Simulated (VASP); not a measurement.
# ZrO (P6_3mc) in VASP: single point with PBE

Aim: the single point of ZrO with PBE.

Everything below comes from runs of VASP 6.6.1. Logs are shortened: lines on timing, memory, paths and dates and some standing lists are left out, and cuts for length are marked.

### Step 1. The cell of the first run

The structure is hexagonal, space group P6_3mc (No. 186). The conventional cell has a = 3.497 Å, b = 3.497 Å, c = 17.691 Å, α = 90.00°, β = 90.00°, γ = 120.00°. Within 2.7 Å of Zr (site symmetry 3m) lie 4 O at 2.02 to 2.26 Å. Within 3.1 Å of Zr (site symmetry 3m) lie 4 O at 2.31 to 2.42 Å. Within 2.6 Å of Zr (site symmetry 3m) lie 4 O at 1.97 to 2.22 Å. Within 2.9 Å of O (site symmetry 3m) lie 4 Zr at 2.22 to 2.26 Å. Within 2.7 Å of O (site symmetry 3m) lie 4 Zr at 2.02 to 2.42 Å. O (site symmetry 3m) has 4 Zr at 1.97 to 2.31 Å within 2.6 Å.

### Step 2. Single point, PBE, collinear spin

Contents of INCAR:

```
SYSTEM = ZrO
PREC = Accurate
ENCUT = 520
EDIFF = 1E-7
ISMEAR = 0
SIGMA = 0.1
LREAL = .False.
LASPH = .True.
NELM = 150
ALGO = Normal
ISIF = 2
LWAVE = .False.
LCHARG = .False.
ISPIN = 2
MAGMOM = 1 1 1 1 1 1 0 0 0 0 0 0
LORBIT = 11
LMAXMIX = 4
GGA = PE
NBANDS = 70
```

Contents of KPOINTS:

```
Automatic mesh
0
Gamma
  6 6 1
  0 0 0
```

Contents of POSCAR:

```
ZrO
1.0
    3.4967387160      0.0000000000      0.0000000000
   -1.7483693580      3.0282645585      0.0000000000
    0.0000000000      0.0000000000     17.6910657527
Zr O
6 6
Direct
    0.6666666667      0.3333333333      0.1366958461
    0.0000000000      0.0000000000      0.2814869584
    0.6666666667      0.3333333333      0.4563403394
    0.3333333333      0.6666666667      0.6366958461
    0.0000000000      0.0000000000      0.7814869584
    0.3333333333      0.6666666667      0.9563403394
    0.6666666667      0.3333333333      0.0088468447
    0.0000000000      0.0000000000      0.1449300840
    0.6666666667      0.3333333333      0.3448348574
    0.3333333333      0.6666666667      0.5088468447
    0.0000000000      0.0000000000      0.6449300840
    0.3333333333      0.6666666667      0.8448348574
```

Potentials or basis: VASP PAW PBE potentials, release 64 (Zr_sv, O).

The run is started by

```console
$ cat potpaw_PBE.64/Zr_sv/POTCAR potpaw_PBE.64/O/POTCAR > POTCAR
$ mpirun -np 1 vasp_std > vasp.out
```

OUTCAR:

```text
SYSTEM = ZrO
   PREC = Accurate
   ENCUT = 520
   EDIFF = 1E-7
   ISMEAR = 0
   LREAL = .False.
   LASPH = .True.
   NELM = 150
   ISIF = 2
   ISPIN = 2
   LORBIT = 11
   GGA = PE

 ion  position               nearest neighbor table
   1  0.667  0.333  0.137-   8 2.02   8 2.02   8 2.02   7 2.26   2 3.26   2 3.26   2 3.26   6 3.78
                             6 3.78   6 3.78
   2  0.000  0.000  0.281-   9 2.31   9 2.31   9 2.31   8 2.42   1 3.26   1 3.26   1 3.26   3 3.69
                             3 3.69   3 3.69
   3  0.667  0.333  0.456-   9 1.97  10 2.22  10 2.22  10 2.22   2 3.69   2 3.69   2 3.69   4 3.78
                             4 3.78   4 3.78
   4  0.333  0.667  0.637-  11 2.02  11 2.02  11 2.02  10 2.26   5 3.26   5 3.26   5 3.26   3 3.78
                             3 3.78   3 3.78
   5  0.000  0.000  0.781-  12 2.31  12 2.31  12 2.31  11 2.42   4 3.26   4 3.26   4 3.26   6 3.69
                             6 3.69   6 3.69
   6  0.333  0.667  0.956-  12 1.97   7 2.22   7 2.22   7 2.22   5 3.69   5 3.69   5 3.69   1 3.78
                             1 3.78   1 3.78
   7  0.667  0.333  0.009-   6 2.22   6 2.22   6 2.22   1 2.26
   8  0.000  0.000  0.145-   1 2.02   1 2.02   1 2.02   2 2.42
   9  0.667  0.333  0.345-   3 1.97   2 2.31   2 2.31   2 2.31
  10  0.333  0.667  0.509-   3 2.22   3 2.22   3 2.22   4 2.26
  11  0.000  0.000  0.645-   4 2.02   4 2.02   4 2.02   5 2.42
  12  0.333  0.667  0.845-   6 1.97   5 2.31   5 2.31   5 2.31

  LATTYP: Found a hexagonal cell.
 ALAT       =     3.4967387160
 C/A-ratio  =     5.0593044518

  Lattice vectors:

 A1 = (   3.4967387160,   0.0000000000,   0.0000000000)
 A2 = (  -1.7483693580,   3.0282645585,   0.0000000000)
 A3 = (   0.0000000000,   0.0000000000,  17.6910657527)

Analysis of symmetry for initial positions (statically):
=====================================================================
 Subroutine PRICEL returns:
 Original cell was already a primitive cell.

 Routine SETGRP: Setting up the symmetry group for a
 hexagonal supercell.

 Subroutine GETGRP returns: Found 12 space group operations
 (whereof  6 operations were pure point group operations)
 out of a pool of 24 trial point group operations.

The static configuration has the point symmetry C_3v.
 The point group associated with its full space group is C_6v.

Analysis of symmetry for dynamics (positions and initial velocities):
=====================================================================
 Subroutine PRICEL returns:
 Original cell was already a primitive cell.

 Routine SETGRP: Setting up the symmetry group for a
 hexagonal supercell.

 Subroutine GETGRP returns: Found 12 space group operations
 (whereof  6 operations were pure point group operations)
 out of a pool of 24 trial point group operations.

The dynamic configuration has the point symmetry C_3v.
 The point group associated with its full space group is C_6v.

Analysis of structural, dynamic, and magnetic symmetry:
=====================================================================
 Subroutine PRICEL returns:
 Original cell was already a primitive cell.

 Routine SETGRP: Setting up the symmetry group for a
 hexagonal supercell.

 Subroutine GETGRP returns: Found 12 space group operations
 (whereof  6 operations were pure point group operations)
 out of a pool of 24 trial point group operations.

The overall configuration has the point symmetry C_3v.
 The point group associated with its full space group is C_6v.

 Subroutine INISYM returns: Found 12 space group operations
 (whereof  6 operations are pure point group operations),
 and found     1 'primitive' translations

----------------------------------------------------------------------------------------

                                     Primitive cell

  volume of cell :     187.3316

  direct lattice vectors                    reciprocal lattice vectors
     3.496738716  0.000000000  0.000000000     0.285980761  0.165111070  0.000000000
    -1.748369358  3.028264559  0.000000000     0.000000000  0.330222139  0.000000000
     0.000000000  0.000000000 17.691065753     0.000000000  0.000000000  0.056525707

  length of vectors
     3.496738716  3.496738716 17.691065753     0.330222139  0.330222139  0.056525707

[... 81 lines left out ...]
   NELM   =    150;   NELMIN=  2; NELMDL= -5     # of ELM steps
   EDIFF  = 0.1E-06   stopping-criterion for ELM
   LREAL  =      F    real-space projection
   EDIFFG = 0.1E-05   stopping-criterion for IOM
   NSW    =      0    number of steps for IOM
   IBRION =     -1    ionic relax: 0-MD 1-quasi-New 2-CG
   NFREE  =      0    steps in history (QN), initial steepest desc. (CG)
   ISIF   =      2    stress and relaxation
   ISYM   =      2    0-nonsym 1-usesym 2-fastsym
   POTIM  = 0.5000    time-step for ionic-motion
   TEBEG  =    0.0;   TEEND  =   0.0 temperature during run
   PSTRESS=    0.0 pullay stress
   NELECT =     108.0000    total number of electrons
   NUPDOWN=      -1.0000    fix difference up-down
   EMIN   =  10.00;   EMAX   =-10.00  energy-range for DOS
   EFERMI =   0.00;   METHOD = LEGACY
   ISMEAR =     0;   SIGMA  =   0.10  broadening in eV -4-tet -1-fermi 0-gaus
   EFERMI_NEDOS =   21; number of points for ismear=-14 and -15
   IALGO  =     38    algorithm
   IMIX   =      4    mixing-type and parameters
     AMIX     =   0.40;   BMIX     =  1.00
     AMIX_MAG =   1.60;   BMIX_MAG =  1.00
  volume/ion in A,a.u.               =      15.61       105.35
  Fermi-wavevector in a.u.,A,eV,Ry     =   1.362529  2.574806 25.259015  1.856485
  Thomas-Fermi vector in A             =   2.489011
   LORBIT       =     11    0 simple, 1 ext, 2 COOP (PROOUT), +10 PAW based schemes
   GGA     = PE    functional components
   LHFCALC =     F    Hartree Fock is set to
   AEXX    =    0.0000 exact exchange contribution
   IVDW    =     0    specifies the selected vdW correction
   LEPSILON=     F    determine dielectric tensor
   LRPA    =     F    only Hartree local field effects (RPA)
 spin polarized calculation
 Gauss-broadening in eV      SIGMA  =   0.10
  energy-cutoff  :      520.00
  volume of cell :      187.33
 maximum number of plane-waves:      5117
 NGX is ok and might be reduce to    28

 number of electron     107.9999995 magnetization       0.4541204

 Free energy of the ion-electron system (eV)
  ---------------------------------------------------
  ext. energy  EPLUGINS =         0.00000000
  ---------------------------------------------------
  free energy    TOTEN  =      -108.14601034 eV

  energy without entropy =     -108.11104615  energy(sigma->0) =     -108.12852825

 E-fermi :   8.6677     XC(G=0): -10.9375

 val. band max:        8.6612374632   @ k =   0.3333   0.1667   0.0000
 cond. band min:       8.7018965696   @ k =   0.3333   0.1667   0.0000
 fundamental gap:      0.0406591064
 Fermi energy:         8.6676652014

 spin component 1

 k-point     1 :       0.0000    0.0000    0.0000
  band No.  band energies     occupation
      1     -41.4475      1.00000
      2     -41.4475      1.00000
      3     -41.1164      1.00000
      4     -41.1163      1.00000
      5     -40.9212      1.00000
      6     -40.9212      1.00000
[... 472 lines left out ...]
     65      11.3954      0.00000
     66      11.4379      0.00000
 Fermi energy:         8.6676652014

 spin component 2

 k-point     1 :       0.0000    0.0000    0.0000
  band No.  band energies     occupation
      1     -41.4336      1.00000
      2     -41.4336      1.00000
      3     -41.0683      1.00000
      4     -41.0682      1.00000
      5     -40.9177      1.00000
      6     -40.9176      1.00000
[... 472 lines left out ...]
     65      11.4563      0.00000
     66      11.4967      0.00000
 [bands above 66 left out]

------------------------ aborting loop because EDIFF is reached ----------------------------------------

  FORCE on cell =-STRESS in cart. coord.  units (eV):
  Direction    XX          YY          ZZ          XY          YZ          ZX
  --------------------------------------------------------------------------------------
  -------------------------------------------------------------------------------------
  Total        0.2902327      0.2902327      0.3828946      0.0000000      0.0000000      0.0000000
  in kB        2.4822522      2.4822522      3.2747551      0.0000000      0.0000000      0.0000000
  external PRESSURE =       2.7464199 kB  Pullay stress =       0.0000000 kB

 VOLUME and BASIS-vectors are now :
 -----------------------------------------------------------------------------
  energy-cutoff  :      520.00
  volume of cell :      187.33
      direct lattice vectors                 reciprocal lattice vectors
     3.496738716  0.000000000  0.000000000     0.285980761  0.165111070  0.000000000
    -1.748369358  3.028264559  0.000000000     0.000000000  0.330222139  0.000000000
     0.000000000  0.000000000 17.691065753     0.000000000  0.000000000  0.056525707

 POSITION                                       TOTAL-FORCE (eV/Angst)
 -----------------------------------------------------------------------------------
      1.74837      1.00942      2.41830         0.000000      0.000000      0.030773
      0.00000      0.00000      4.97980        -0.000000     -0.000000     -0.023579
      1.74837      1.00942      8.07315        -0.000000     -0.000000      0.018495
     -0.00000      2.01884     11.26383         0.000000     -0.000000      0.030773
      0.00000      0.00000     13.82534         0.000000     -0.000000     -0.023579
     -0.00000      2.01884     16.91868         0.000000     -0.000000      0.018495
      1.74837      1.00942      0.15651        -0.000000     -0.000000      0.019273
      0.00000      0.00000      2.56397         0.000000     -0.000000     -0.005240
      1.74837      1.00942      6.10050         0.000000     -0.000000     -0.039721
     -0.00000      2.01884      9.00204        -0.000000      0.000000      0.019273
      0.00000      0.00000     11.40950        -0.000000      0.000000     -0.005240
     -0.00000      2.01884     14.94603         0.000000      0.000000     -0.039721
 -----------------------------------------------------------------------------------
    total drift:                                0.000000      0.000000      0.000134

  FREE ENERGIE OF THE ION-ELECTRON SYSTEM (eV)
  ---------------------------------------------------
  free  energy   TOTEN  =      -108.1460103417 eV

  energy  without entropy=     -108.1110461518  energy(sigma->0) =     -108.12852825

 total charge

# of ion       s       p       d       tot
------------------------------------------
    1        2.182   6.035   1.668   9.884
    2        2.140   5.978   1.518   9.636
    3        2.164   6.010   1.551   9.725
    4        2.182   6.035   1.668   9.884
    5        2.140   5.978   1.518   9.636
    6        2.164   6.010   1.551   9.725
    7        1.566   3.450   0.000   5.016
    8        1.573   3.548   0.000   5.121
    9        1.570   3.456   0.000   5.026
   10        1.566   3.450   0.000   5.016
   11        1.573   3.548   0.000   5.121
   12        1.570   3.456   0.000   5.026
--------------------------------------------------
tot         22.388  56.954   9.476  88.818

 magnetization (x)

# of ion       s       p       d       tot
------------------------------------------
    1        0.001   0.003   0.073   0.077
    2       -0.000   0.000   0.003   0.003
    3        0.000   0.002   0.019   0.021
    4        0.001   0.003   0.073   0.077
    5       -0.000   0.000   0.003   0.003
    6        0.000   0.002   0.019   0.021
    7        0.001   0.013   0.000   0.013
    8        0.000   0.003   0.000   0.004
    9        0.000   0.004   0.000   0.004
   10        0.001   0.013   0.000   0.013
   11        0.000   0.003   0.000   0.004
   12        0.000   0.004   0.000   0.004
--------------------------------------------------
tot          0.004   0.051   0.190   0.245
```

Wall time 7.8 min (1 thread of Intel Xeon Platinum 8175M at 2.50GHz (Skylake/Cascade Lake), shared host); peak memory 0.46 GiB.

What came out:

| Quantity | Value |
| --- | --- |
| Free energy | -108.1460 eV |
| Pressure | 0.3 GPa |
| Largest force | 0.040 eV/Å |
| Net moment | 0.45 μB per cell |
| Site moments | Zr +0.08, +0.00, +0.02 (each value once); O +0.01, +0.00 (each value once) μB |
| Valence electrons inside the program's atomic spheres | Zr 9.88, 9.64, 9.72 (each value once); O 5.02, 5.12, 5.03 (each value once) |

Forces on the atoms (eV/Å):
```
Zr   0.000  0.000  0.031
Zr   0.000  0.000 -0.024
Zr   0.000  0.000  0.018
Zr   0.000  0.000  0.031
Zr   0.000  0.000 -0.024
Zr   0.000  0.000  0.018
O    0.000  0.000  0.019
O    0.000  0.000 -0.005
O    0.000  0.000 -0.040
O    0.000  0.000  0.019
O    0.000  0.000 -0.005
O    0.000  0.000 -0.040
```
